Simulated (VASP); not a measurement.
# Al3C2 (P-3m1) in VASP: settings compared

Aim: see how the results for Al3C2 move with the level of theory and the settings. Levels: PBE, RPBE. Tasks: single point.

All numbers are computed with VASP 6.6.1; they aren't measurements. Logs are shortened: lines on timing, memory, paths and dates and some standing lists are left out, and cuts for length are marked.

### Step 1. The cell of the first run

The structure is trigonal, space group P-3m1 (No. 164). The conventional cell has a = 3.139 Å, b = 3.139 Å, c = 6.802 Å, α = 90.00°, β = 90.00°, γ = 120.00°. Within 2.9 Å of Al (site symmetry -3m) lie 6 C at 2.20 Å and 6 Al at 2.78 Å. Within 2.8 Å of Al (site symmetry 3m) lie 3 C at 2.01 Å and 3 Al at 2.78 Å. Within 2.7 Å of C (site symmetry 3m) lie 6 Al at 2.01 to 2.20 Å.

The cell was generated, and may not be a known phase.

### Step 2. Single point, PBE, collinear spin

Input file INCAR:

```
PREC = Accurate
ENCUT = 600
EDIFF = 1E-6
ISMEAR = 0
SIGMA = 0.1
LREAL = False
LASPH = True
NELM = 200
ALGO = Normal
ISIF = 2
LWAVE = False
LCHARG = True
ISPIN = 2
MAGMOM = 0 0 0 1 1
LORBIT = 11
GGA = PE
LELF = True
LVHAR = True
NBANDS = 20
GGA_COMPAT = False
```

Input file KPOINTS:

```
regular mesh
0
Gamma
  6 6 4
```

Input file POSCAR:

```
Al3C2
1.0
    3.1386368765      0.0000000000      0.0000000000
   -1.5693184383      2.7181392683      0.0000000000
    0.0000000000      0.0000000000      6.8018430533
Al C
3 2
Direct
    0.0000000000      0.0000000000      0.0000000000
    0.3333333333      0.6666666667      0.6891710383
    0.6666666667      0.3333333333      0.3108289617
    0.3333333333      0.6666666667      0.1840661577
    0.6666666667      0.3333333333      0.8159338423
```

Potentials or basis: VASP PAW PBE potentials, release 64 (Al, C).

Started as:

```sh
$ cat potpaw_PBE.64/Al/POTCAR potpaw_PBE.64/C/POTCAR > POTCAR
$ mpirun -np 1 vasp_std > vasp.out
```

OUTCAR:

```text
PREC = Accurate
   ENCUT = 600
   EDIFF = 1E-6
   ISMEAR = 0
   LREAL = False
   LASPH = True
   NELM = 200
   ISIF = 2
   ISPIN = 2
   LORBIT = 11
   GGA = PE

 ion  position               nearest neighbor table
   1  0.000  0.000  0.000-   4 2.20   5 2.20   5 2.20   4 2.20   5 2.20   4 2.20   2 2.78   3 2.78
                             2 2.78   3 2.78   3 2.78   2 2.78
   2  0.333  0.667  0.689-   5 2.01   5 2.01   5 2.01   1 2.78   1 2.78   1 2.78   3 3.15   3 3.15
                             3 3.15
   3  0.667  0.333  0.311-   4 2.01   4 2.01   4 2.01   1 2.78   1 2.78   1 2.78   2 3.15   2 3.15
                             2 3.15
   4  0.333  0.667  0.184-   3 2.01   3 2.01   3 2.01   1 2.20   1 2.20   1 2.20
   5  0.667  0.333  0.816-   2 2.01   2 2.01   2 2.01   1 2.20   1 2.20   1 2.20

  LATTYP: Found a hexagonal cell.
 ALAT       =     3.1386368765
 C/A-ratio  =     2.1671328417

  Lattice vectors:

 A1 = (   3.1386368765,   0.0000000000,   0.0000000000)
 A2 = (  -1.5693184383,   2.7181392683,   0.0000000000)
 A3 = (   0.0000000000,   0.0000000000,   6.8018430533)

Analysis of symmetry for initial positions (statically):
=====================================================================
 Subroutine PRICEL returns:
 Original cell was already a primitive cell.

 Routine SETGRP: Setting up the symmetry group for a
 hexagonal supercell.

 Subroutine GETGRP returns: Found 12 space group operations
 (whereof 12 operations were pure point group operations)
 out of a pool of 24 trial point group operations.

The static configuration has the point symmetry D_3d.

Analysis of symmetry for dynamics (positions and initial velocities):
=====================================================================
 Subroutine PRICEL returns:
 Original cell was already a primitive cell.

 Routine SETGRP: Setting up the symmetry group for a
 hexagonal supercell.

 Subroutine GETGRP returns: Found 12 space group operations
 (whereof 12 operations were pure point group operations)
 out of a pool of 24 trial point group operations.

The dynamic configuration has the point symmetry D_3d.

Analysis of structural, dynamic, and magnetic symmetry:
=====================================================================
 Subroutine PRICEL returns:
 Original cell was already a primitive cell.

 Routine SETGRP: Setting up the symmetry group for a
 hexagonal supercell.

 Subroutine GETGRP returns: Found 12 space group operations
 (whereof 12 operations were pure point group operations)
 out of a pool of 24 trial point group operations.

The overall configuration has the point symmetry D_3d.

 Subroutine INISYM returns: Found 12 space group operations
 (whereof 12 operations are pure point group operations),
 and found     1 'primitive' translations

----------------------------------------------------------------------------------------

                                     Primitive cell

  volume of cell :      58.0282

  direct lattice vectors                    reciprocal lattice vectors
     3.138636877  0.000000000  0.000000000     0.318609651  0.183949368  0.000000000
    -1.569318438  2.718139268  0.000000000     0.000000000  0.367898736  0.000000000
     0.000000000  0.000000000  6.801843053     0.000000000  0.000000000  0.147018976

  length of vectors
     3.138636877  3.138636877  6.801843053     0.367898736  0.367898736  0.147018976

  position of ions in fractional coordinates (direct lattice)
     0.000000000  0.000000000  0.000000000
     0.333333333  0.666666667  0.689171038
     0.666666667  0.333333333  0.310828962
     0.333333333  0.666666667  0.184066158
     0.666666667  0.333333333  0.815933842

  ion indices of the primitive-cell ions
   primitive index   ion index
                 1           1
                 2           2
                 3           3
                 4           4
                 5           5

----------------------------------------------------------------------------------------

 KPOINTS: regular mesh

Automatic generation of k-mesh.
 Grid dimensions read from file:
 generate k-points for:    6    6    4

 Generating k-lattice:

  Cartesian coordinates                     Fractional coordinates (reciprocal lattice)
     0.053101609  0.030658228  0.000000000     0.166666667  0.000000000  0.000000000
     0.000000000  0.061316456  0.000000000     0.000000000  0.166666667  0.000000000
     0.000000000  0.000000000  0.036754744     0.000000000  0.000000000  0.250000000

  Length of vectors
     0.061316456  0.061316456  0.036754744

  Shift w.r.t. Gamma in fractional coordinates (k-lattice)
     0.000000000  0.000000000  0.000000000

 Subroutine IBZKPT returns following result:
 ===========================================

 Found     24 irreducible k-points:

 Following reciprocal coordinates:
            Coordinates               Weight
  0.000000  0.000000  0.000000      1.000000
  0.166667 -0.000000  0.000000      6.000000
  0.333333 -0.000000  0.000000      6.000000
  0.500000 -0.000000  0.000000      3.000000
  0.166667  0.166667  0.000000      6.000000
  0.333333  0.166667  0.000000     12.000000
[... 16 lines left out ...]
  0.333333  0.166667  0.500000     12.000000
  0.333333  0.333333  0.500000      2.000000
   k-points           NKPTS =     24   k-points in BZ     NKDIM =     24   number of bands    NBANDS=     20
   number of dos      NEDOS =    301   number of ions     NIONS =      5
   total plane-waves  NPLWV =  42336
   dimension x,y,z NGX =    28 NGY =   28 NGZ =   54
   dimension x,y,z NGXF=    56 NGYF=   56 NGZF=  108
   ions per type =               3   2
   NGX,Y,Z   is equivalent  to a cutoff of  14.83, 14.83, 13.20 a.u.
   NGXF,Y,Z  is equivalent  to a cutoff of  29.66, 29.66, 26.40 a.u.
 SYSTEM =  unknown system
   PREC   = accura    normal or accurate (medium, high low for compatibility)
   ISTART =      0    job   : 0-new  1-cont  2-samecut
   ICHARG =      2    charge: 1-file 2-atom 10-const
   ISPIN  =      2    spin polarized calculation?
   LNONCOLLINEAR =      F non collinear calculations
   LSORBIT =      F    spin-orbit coupling
   LASPH  =      T    aspherical Exc in radial PAW
   ENCUT  =  600.0 eV  44.10 Ry    6.64 a.u.   6.27  6.27 13.58*2*pi/ulx,y,z
   NELM   =    200;   NELMIN=  2; NELMDL= -5     # of ELM steps
   EDIFF  = 0.1E-05   stopping-criterion for ELM
   LREAL  =      F    real-space projection
   EDIFFG = 0.1E-04   stopping-criterion for IOM
   NSW    =      0    number of steps for IOM
   IBRION =     -1    ionic relax: 0-MD 1-quasi-New 2-CG
   NFREE  =      0    steps in history (QN), initial steepest desc. (CG)
   ISIF   =      2    stress and relaxation
   ISYM   =      2    0-nonsym 1-usesym 2-fastsym
   POTIM  = 0.5000    time-step for ionic-motion
   TEBEG  =    0.0;   TEEND  =   0.0 temperature during run
   PSTRESS=    0.0 pullay stress
   NELECT =      17.0000    total number of electrons
   NUPDOWN=      -1.0000    fix difference up-down
   EMIN   =  10.00;   EMAX   =-10.00  energy-range for DOS
   EFERMI =   0.00;   METHOD = LEGACY
   ISMEAR =     0;   SIGMA  =   0.10  broadening in eV -4-tet -1-fermi 0-gaus
   EFERMI_NEDOS =   21; number of points for ismear=-14 and -15
   IALGO  =     38    algorithm
   IMIX   =      4    mixing-type and parameters
     AMIX     =   0.40;   BMIX     =  1.00
     AMIX_MAG =   1.60;   BMIX_MAG =  1.00
  volume/ion in A,a.u.               =      11.61        78.32
  Fermi-wavevector in a.u.,A,eV,Ry     =   1.087288  2.054677 16.084748  1.182196
  Thomas-Fermi vector in A             =   2.223444
   LORBIT       =     11    0 simple, 1 ext, 2 COOP (PROOUT), +10 PAW based schemes
   GGA     = PE    functional components
   LHFCALC =     F    Hartree Fock is set to
   AEXX    =    0.0000 exact exchange contribution
   IVDW    =     0    specifies the selected vdW correction
   LEPSILON=     F    determine dielectric tensor
   LRPA    =     F    only Hartree local field effects (RPA)
 spin polarized calculation
 Gauss-broadening in eV      SIGMA  =   0.10
  energy-cutoff  :      600.00
  volume of cell :       58.03
 maximum number of plane-waves:      1971
 NGX is ok and might be reduce to    28

 number of electron      17.0000000 magnetization      -0.0024848

 number of electron      17.0000000 magnetization       0.0005140

 Free energy of the ion-electron system (eV)
  ---------------------------------------------------
  ext. energy  EPLUGINS =         0.00000000
  ---------------------------------------------------
  free energy    TOTEN  =       -28.62062672 eV

  energy without entropy =      -28.61068507  energy(sigma->0) =      -28.61565589

 E-fermi :   8.4855     XC(G=0): -10.8764

 val. band max:        8.3430143755   @ k =   0.0000   0.0000   0.2500
 cond. band min:       8.4975815430   @ k =   0.1667  -0.0000   0.2500
 fundamental gap:      0.1545671675
 Fermi energy:         8.4855452933

 spin component 1

 k-point     1 :       0.0000    0.0000    0.0000
  band No.  band energies     occupation
      1      -6.2789      1.00000
      2      -4.4059      1.00000
      3      -0.0255      1.00000
      4       5.8403      1.00000
      5       6.4707      1.00000
      6       7.4138      1.00000
[... 12 lines left out ...]
     19      18.7946      0.00000
     20      19.5878      0.00000

 k-point     2 :       0.1667   -0.0000    0.0000
  band No.  band energies     occupation
      1      -5.8118      1.00000
      2      -3.9941      1.00000
      3       0.4845      1.00000
      4       5.1931      1.00000
      5       5.8908      1.00000
      6       6.2418      1.00000
[... 12 lines left out ...]
     19      18.3635      0.00000
     20      19.5640      0.00000
[... 464 lines left out ...]
      2      -2.3848      1.00000
      3       1.1233      1.00000
      4       1.8313      1.00000
      5       3.7965      1.00000
      6       4.5196      1.00000
[... 12 lines left out ...]
     19      20.3667      0.00000
     20      20.6427      0.00000

 k-point    24 :       0.3333    0.3333    0.5000
  band No.  band energies     occupation
      1      -2.1828      1.00000
      2      -2.1828      1.00000
      3       1.5281      1.00000
      4       1.9993      1.00000
      5       1.9993      1.00000
      6       2.7559      1.00000
[... 12 lines left out ...]
     19      19.8639      0.00000
     20      19.8639      0.00000
 Fermi energy:         8.4855452933

 spin component 2

 k-point     1 :       0.0000    0.0000    0.0000
  band No.  band energies     occupation
      1      -6.2787      1.00000
      2      -4.4057      1.00000
      3      -0.0253      1.00000
      4       5.8406      1.00000
      5       6.4711      1.00000
      6       7.4139      1.00000
[... 12 lines left out ...]
     19      18.7949      0.00000
     20      19.5879      0.00000

 k-point     2 :       0.1667   -0.0000    0.0000
  band No.  band energies     occupation
      1      -5.8116      1.00000
      2      -3.9939      1.00000
      3       0.4847      1.00000
      4       5.1932      1.00000
      5       5.8910      1.00000
      6       6.2420      1.00000
[... 12 lines left out ...]
     19      18.3637      0.00000
     20      19.5641      0.00000
[... 465 lines left out ...]
      3       1.1234      1.00000
      4       1.8314      1.00000
      5       3.7966      1.00000
      6       4.5198      1.00000
[... 12 lines left out ...]
     19      20.3668      0.00000
     20      20.6427      0.00000

 k-point    24 :       0.3333    0.3333    0.5000
  band No.  band energies     occupation
      1      -2.1825      1.00000
      2      -2.1825      1.00000
      3       1.5281      1.00000
      4       1.9993      1.00000
      5       1.9993      1.00000
      6       2.7559      1.00000
[... 12 lines left out ...]
     19      19.8639      0.00000
     20      19.8639      0.00000

------------------------ aborting loop because EDIFF is reached ----------------------------------------

  FORCE on cell =-STRESS in cart. coord.  units (eV):
  Direction    XX          YY          ZZ          XY          YZ          ZX
  --------------------------------------------------------------------------------------
  -------------------------------------------------------------------------------------
  Total        0.0238771      0.0238771     -0.0658088     -0.0000000      0.0000000      0.0000000
  in kB        0.6592550      0.6592550     -1.8170011     -0.0000000      0.0000000      0.0000000
  external PRESSURE =      -0.1661637 kB  Pullay stress =       0.0000000 kB

 VOLUME and BASIS-vectors are now :
 -----------------------------------------------------------------------------
  energy-cutoff  :      600.00
  volume of cell :       58.03
      direct lattice vectors                 reciprocal lattice vectors
     3.138636877  0.000000000  0.000000000     0.318609651  0.183949368  0.000000000
    -1.569318438  2.718139268  0.000000000     0.000000000  0.367898736  0.000000000
     0.000000000  0.000000000  6.801843053     0.000000000  0.000000000  0.147018976

 POSITION                                       TOTAL-FORCE (eV/Angst)
 -----------------------------------------------------------------------------------
      0.00000      0.00000      0.00000        -0.000000      0.000000      0.000000
     -0.00000      1.81209      4.68763        -0.000000      0.000000      0.003645
      1.56932      0.90605      2.11421         0.000000     -0.000000     -0.003645
     -0.00000      1.81209      1.25199         0.000000      0.000000     -0.015969
      1.56932      0.90605      5.54985        -0.000000      0.000000      0.015969
 -----------------------------------------------------------------------------------
    total drift:                                0.000000     -0.000000      0.000000

  FREE ENERGIE OF THE ION-ELECTRON SYSTEM (eV)
  ---------------------------------------------------
  free  energy   TOTEN  =       -28.6206267169 eV

  energy  without entropy=      -28.6106850665  energy(sigma->0) =      -28.61565589

 total charge

# of ion       s       p       d       tot
------------------------------------------
    1        0.327   0.368   0.000   0.695
    2        0.389   0.393   0.000   0.782
    3        0.389   0.393   0.000   0.782
    4        0.860   1.591   0.000   2.451
    5        0.860   1.591   0.000   2.451
--------------------------------------------------
tot          2.825   4.335   0.000   7.160

 magnetization (x)

# of ion       s       p       d       tot
------------------------------------------
    1       -0.000  -0.000   0.000  -0.000
    2        0.000   0.000   0.000   0.000
    3        0.000   0.000   0.000   0.000
    4        0.000   0.000   0.000   0.000
    5        0.000   0.000   0.000   0.000
--------------------------------------------------
tot          0.000   0.000   0.000   0.000
```

Run time: 62 s. Hardware: 1 thread of Intel Xeon (Emerald Rapids), shared host; peak memory 0.24 GiB.

What came out:

- Free energy: -28.6206 eV
- Pressure: 0.0 GPa
- Largest force: 0.016 eV/Å
- Net moment: 0.00 μB per cell
- Valence electrons inside the program's atomic spheres: Al 0.69, 0.78 (each value once); C 2.45

Forces in eV/Å, atoms in the order of the input:
```
Al   0.000  0.000  0.000
Al   0.000  0.000  0.004
Al   0.000  0.000 -0.004
C    0.000  0.000 -0.016
C    0.000  0.000  0.016
```

Levels at points of the mesh, in eV from the Fermi level:
Spin up:
```csv
k point,band 6,band 7,band 8,band 9,band 10,band 11
"(0.00, 0.00, 0.00)",-1.07,-1.07,-0.56,-0.56,4.80,5.95
"(0.50, 0.00, 0.00)",-3.44,-2.95,-1.88,0.37,0.74,2.49
"(0.00, 0.00, 0.50)",-1.05,-0.58,-0.58,1.03,4.51,4.91
"(0.50, 0.00, 0.50)",-3.09,-2.89,-1.98,-0.80,-0.53,2.75
```
Spin down:
| k point | band 5 | band 6 | band 7 | band 8 | band 9 | band 10 | band 11 | band 12 |
| --- | --- | --- | --- | --- | --- | --- | --- | --- |
| (0.00, 0.00, 0.00) | -2.01 | -1.07 | -1.07 | -0.56 | -0.56 | 4.80 | 5.95 | 6.43 |
| (0.50, 0.00, 0.00) | -4.72 | -3.44 | -2.95 | -1.88 | 0.37 | 0.74 | 2.49 | 3.78 |
| (0.00, 0.00, 0.50) | -1.05 | -1.05 | -0.58 | -0.58 | 1.03 | 4.51 | 4.91 | 6.75 |
| (0.50, 0.00, 0.50) | -3.49 | -3.09 | -2.89 | -1.98 | -0.80 | -0.53 | 2.75 | 3.85 |

Caveat: the k points lie up to 0.39 Å⁻¹ apart.

### Step 3. Single point, RPBE

This run uses another cell than the first one, of 11.65 Å³/atom.

Input file INCAR:

```
SYSTEM = Al3C2
PREC = Accurate
ENCUT = 600
EDIFF = 1E-6
ISMEAR = 0
SIGMA = 0.1
LREAL = .False.
LASPH = .True.
NELM = 120
ALGO = Normal
ISIF = 2
LWAVE = .False.
LCHARG = .False.
GGA = RP
NBANDS = 16
GGA_COMPAT = .False.
```

Input file KPOINTS:

```
regular mesh
0
Gamma
  12 12 6
  0 0 0
```

Input file POSCAR:

```
Al3C2
1.0
    3.1379233234      0.0000000000      0.0000000000
   -1.5689616617      2.7175213132      0.0000000000
    0.0000000000      0.0000000000      6.8327000937
Al C
3 2
Direct
    0.0000000000      0.0000000000      0.0000000000
    0.3333333333      0.6666666667      0.6902031897
    0.6666666667      0.3333333333      0.3097968103
    0.3333333333      0.6666666667      0.1834609157
    0.6666666667      0.3333333333      0.8165390843
```

Potentials or basis: VASP PAW PBE potentials, release 64 (Al, C).

Started as:

```sh
$ cat potpaw_PBE.64/Al/POTCAR potpaw_PBE.64/C/POTCAR > POTCAR
$ mpirun -np 1 vasp_std > vasp.out
```

Wall time 80 s (1 thread of Intel Xeon (Emerald Rapids), shared host); peak memory 0.25 GiB.

The run converged. Its results:

```yaml
Free_energy: -26.9792 eV
Pressure: 2.3 GPa
Largest_force: 0.112 eV/Å
Band_gap_on_the_k_mesh: zero (an odd number of electrons rules out a gap without spin polarisation)
```

Forces on the atoms (eV/Å):
```
Al   0.000  0.000  0.000
Al   0.000  0.000 -0.112
Al   0.000  0.000  0.112
C    0.000  0.000 -0.012
C    0.000  0.000  0.012
```

Stress tensor (GPa, compression positive):
```
2.43 0.00 0.00
0.00 2.43 0.00
0.00 0.00 1.90
```

Levels at points of the mesh, in eV from the Fermi level:
```csv
k point,band 5,band 6,band 7,band 8,band 9,band 10,band 11,band 12
"(0.00, 0.00, 0.00)",-1.93,-0.93,-0.93,-0.42,-0.42,4.95,6.10,6.52
"(0.50, 0.00, 0.00)",-4.56,-3.29,-2.81,-1.75,0.50,0.86,2.67,3.87
"(0.00, 0.00, 0.50)",-0.91,-0.91,-0.44,-0.44,1.12,4.60,5.05,6.94
"(0.50, 0.00, 0.50)",-3.36,-2.95,-2.75,-1.84,-0.67,-0.38,2.92,4.03
```

Caveat: the PAW data sets were made with another functional, which shifts forces and pressure a little.

(Part 1 of 2 ends here.)

The gap in the log of VASP goes by the Fermi energy; the results here count the filled bands.